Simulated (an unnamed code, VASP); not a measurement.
## MgSe: VASP beside the unnamed code

```
Mg Se
1.0
    -0.03557    2.92956    2.92956
     2.92956   -0.03557    2.92956
     2.92956    2.92956   -0.03557
Mg Se
1 1
Cartesian
  -0.0068 -0.0068 -0.0068
  1.4627 1.4627 1.4627
```

Change from the starting cell: strained cell.

Alike in both runs: functional LDA; k mesh 6 × 6 × 6; occupations gaussian, width 0.02 eV; no spin polarisation.

The unnamed code relaxed the structure, and its values are those at the end. VASP's run is a single point on that final structure, the one shown.

|  | VASP | unnamed code |
| --- | --- | --- |
| version | VASP 6.6.1 | unnamed code |
| potentials or method | VASP PAW LDA potentials, release 64 (Mg, Se), cutoff 600 eV | scalar-relativistic, plane waves, PAW |
| valence electrons in the cell | 8 | 26 |

VASP gave:

```
gap on the k mesh at the Fermi level (eV) : 2.44
least direct gap on the mesh (eV)         : 2.44
pressure (GPa)                            : -0.7
```

Problem. What did the unnamed code give for the same quantities?

Solution. gap on the k mesh at the Fermi level (eV): 2.42; least direct gap on the mesh (eV): 2.42; pressure (GPa): -0.6.

LDA's correlation is that of Perdew and Zunger in VASP and of Perdew and Wang (1992) in the unnamed code. VASP's potentials hold 8 valence electrons a cell and the unnamed code's 26, so a difference there can come from the potentials and not from the codes. The unnamed code's warnings: stress scf threshold loose.

How long it took:

|  | VASP | unnamed code |
| --- | --- | --- |
| wall time | not given | 1.1 s |
| run on | 1 core | 4 threads |
| processor | AMD EPYC 7R13 (Zen 3) | Intel Xeon Platinum 8559C (Emerald Rapids) |
| launch command | `mpirun -np 1 vasp_std > vasp.out` | `dft run input.yaml --threads 4 --pin off --max-ram 10240MiB --backend cpu --events-out ev --progress --plain --runs-dir out` |

Each run was timed once on a host shared with other jobs, which can slow it. The unnamed code's time covers its whole relaxation, of 2 steps. The unnamed code was a development build. These times show the scale of the cost.
